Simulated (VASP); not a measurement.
As, 2 atoms in the cell. The cell holds a slab with vacuum, 2 atoms: a = 3.593 Å, b = 3.579 Å, c = 26.416 Å, α = 90.00°, β = 90.00°, γ = 120.12°.  This cell differs from its parent crystal: uniaxial x strain +0.5%.

| Quantity | Value |
| --- | --- |
| Program | VASP 6.6.1 |
| Task | single point |
| Functional | PBE |
| Potentials or basis | VASP PAW PBE potentials, release 64 (As) |
| Cutoff | 520 eV |
| k mesh | 12 × 12 × 1 |
| Occupations | fermi-dirac, width 0.02 eV |
| Spin | no spin polarisation |
| Dipole correction | yes |
| Further INCAR settings | ALGO = Normal; EDIFF = 1e-07; NBANDS = 12 |

Potentials or basis: VASP PAW PBE potentials, release 64 (As).

Launch:

```bash
$ cat potpaw_PBE.64/As/POTCAR > POTCAR
$ mpirun -np 1 vasp_std > vasp.out
```

Hardware: 1 thread of Intel(R) Xeon(R) Platinum 8559C (Emerald Rapids), on a shared host.

Question: Estimate the wall time of this run.

Answer: Wall time 2.4 min on 1 thread of Intel(R) Xeon(R) Platinum 8559C (Emerald Rapids), with other jobs on the host, peak memory 0.45 GiB. Counts: scf iterations 20, k points 43.
